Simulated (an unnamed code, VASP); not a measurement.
## One calculation of CaC, two programs

File INCAR:

```
SYSTEM = CaC
ALGO     = Normal         ! electronic algorithm
EDIFF    = 1E-6           ! SCF threshold, eV
EDIFFG   = -0.04          ! ionic threshold
ENCUT    = 600            ! plane-wave cutoff, eV
GGA      = PE             ! functional
IBRION   = 2              ! ionic algorithm
ISIF     = 3              ! what is computed and relaxed
ISMEAR   = 0              ! smearing method
LASPH    = .TRUE.         ! aspherical terms in the spheres
LCHARG   = .FALSE.        ! write CHGCAR
LREAL    = .FALSE.        ! projectors in reciprocal space
LWAVE    = .FALSE.        ! write WAVECAR
NELM     = 100            ! most SCF steps
NSW      = 90             ! ionic steps
PREC     = Accurate       ! precision mode
SIGMA    = 0.1            ! smearing width, eV
```

Contents of KPOINTS:

```
k-points
0
G
  6 6 6
  0 0 0
```

The input POSCAR:

```
CaC
1.0
    3.1618832400      0.0000000000      0.0000000000
    0.0000000000      3.1618832400      0.0000000000
    0.0000000000      0.0000000000      3.1618832400
Ca C
1 1
Direct
    0.0000000000      0.0000000000      0.0000000000
    0.5000000000      0.5000000000      0.5000000000
```

Input for the unnamed code:

```yaml
crystal:
  lattice:
    - [3.16188324, 0.0, 0.0]
    - [0.0, 3.16188324, 0.0]
    - [0.0, 0.0, 3.16188324]
  atoms:
    - { symbol: Ca, position: [0.0, 0.0, 0.0] }
    - { symbol: C, position: [0.5, 0.5, 0.5] }
basis:
  ecutwfc: 420
kpoints:
  mp_grid: { grid: [6, 6, 6] }
hamiltonian:
  xc: pbe
scf:
  occupations: { method: gaussian, width: 0.1 }
  lower_state_search: "off"
output:
  forces: true
  stress: true
  eigenvalues: true
relax:
  adjacent_minimum: "off"
  f_tol: 0.04
  max_steps: 70
  cell: { stress_tol: 0.4 }
```

Alike in both runs: task relaxation of cell and atoms; functional PBE; k mesh 6 × 6 × 6; occupations gaussian, width 0.1 eV; no spin polarisation.

```csv
,VASP,unnamed code
version,VASP 6.6.1,unnamed code
potentials or method,"VASP PAW PBE potentials, release 64 (Ca_sv, C)","scalar-relativistic, plane waves, PAW"
plane-wave cutoff (eV),600,420
valence electrons in the cell,14,14
```

|  | VASP | unnamed code | unnamed code less VASP |
| --- | --- | --- | --- |
| gap on the k mesh at the Fermi level, each at its own relaxed structure (eV) | none | none | - |
| relaxed volume (Å³/atom) | 15.17 | 15.17 | -0.006 |
| relaxed length of the cell vector where the two differ most in proportion (Å) | 3.119 | 3.119 | -0.0004 |

A gap of «none» marks a metal or a gap that the smearing closes.

Time and hardware:

|  | unnamed code | VASP |
| --- | --- | --- |
| wall time | 1.1 s | not given |
| run on | 1 thread | 1 core |
| processor | AMD EPYC 9R45 (Zen 5) | Intel Xeon 8259CL |
| launch command | `dft run input.yaml --threads 1 --pin off --max-ram 2048MiB --backend cpu --events-out ev --progress --plain --runs-dir out` | `mpirun -np 1 vasp_std > vasp.out` |

Each run was timed once on a shared host, so it is rough. The unnamed code's time covers its whole relaxation, of 4 steps. The unnamed code was a development build. These times show the scale of the cost.
